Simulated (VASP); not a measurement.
AlC3, 4 atoms in the cell. It takes space group Pm-3m (No. 221, cubic). Conventional cell: a = 3.170 Å, b = 3.170 Å, c = 3.170 Å, α = 90.00°, β = 90.00°, γ = 90.00°. Al (site symmetry m-3m) has 12 C at 2.24 Å within 3.0 Å. C (site symmetry 4/mmm) has 4 Al at 2.24 Å and 8 C at 2.24 Å within 3.0 Å. 

```yaml
Program: VASP 6.6.1
Task: single point
Functional: revPBE
Dispersion: D3(BJ)
Potentials_or_basis: VASP PAW PBE potentials, release 64 (Al, C)
Cutoff: 600 eV
k_mesh: 8 × 8 × 8
Occupations: methfessel-paxton, width 0.15 eV
Spin: no spin polarisation
Dipole_correction: no
Further_INCAR_settings: ALGO = Normal; EDIFF = 1e-06; NBANDS = 16
```

Potentials or basis: VASP PAW PBE potentials, release 64 (Al, C).

Command:

```sh
$ cat potpaw_PBE.64/Al/POTCAR potpaw_PBE.64/C/POTCAR > POTCAR
$ mpirun -np 1 vasp_std > vasp.out
```

Hardware: 1 thread of Intel Xeon 8481C, on a shared host.

**Question.** Estimate the wall time of this run.

**Answer.** Wall time 17 s on 1 thread of Intel Xeon 8481C, on a shared host, peak memory 0.17 GiB. Counts: scf iterations 11, k points 35.
